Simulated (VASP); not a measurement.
Te: single point with PBE

Te:

```
CELL_PARAMETERS angstrom
0.00000 2.40086 2.40086
2.40086 0.00000 2.40086
2.40086 2.40086 0.00000
ATOMIC_POSITIONS crystal
Te 0.00000 0.00000 0.00000
```

This isn't the form of Te at room conditions, which is trigonal, of chains.

```yaml
Program: VASP 6.6.1
Task: single point
Functional: PBE
Potentials_or_basis: VASP PAW PBE potentials, release 64 (Te)
Cutoff: 520 eV
k_mesh: 14 × 14 × 14
Occupations: fermi-dirac, width 0.05 eV
Spin: no spin polarisation
```

```
Pressure               : 1.0 GPa
Band gap on the k mesh : zero (bands 3 and 4 overlap by 5.28 eV)
```

Levels at points of the mesh, in eV from the Fermi level:
| k point | band 1 | band 2 | band 3 | band 4 | band 5 | band 6 | band 7 | band 8 |
| --- | --- | --- | --- | --- | --- | --- | --- | --- |
| (0.00, 0.00, 0.00) | -14.04 | 3.16 | 3.16 | 3.16 | 9.55 | 9.55 | 9.55 | 10.03 |
| (0.50, 0.00, 0.00) | -11.06 | -6.19 | 1.81 | 1.81 | 7.05 | 8.77 | 8.77 | 9.95 |
| (0.50, 0.50, 0.00) | -9.85 | -5.43 | -0.81 | -0.81 | 3.76 | 4.38 | 18.36 | 19.16 |

It took 50 s on 1 thread of Intel Xeon 8259CL, with other jobs on the host, peak memory 0.17 GiB.

Caveat: spin-orbit coupling is left out, which moves the levels of the heavy elements.
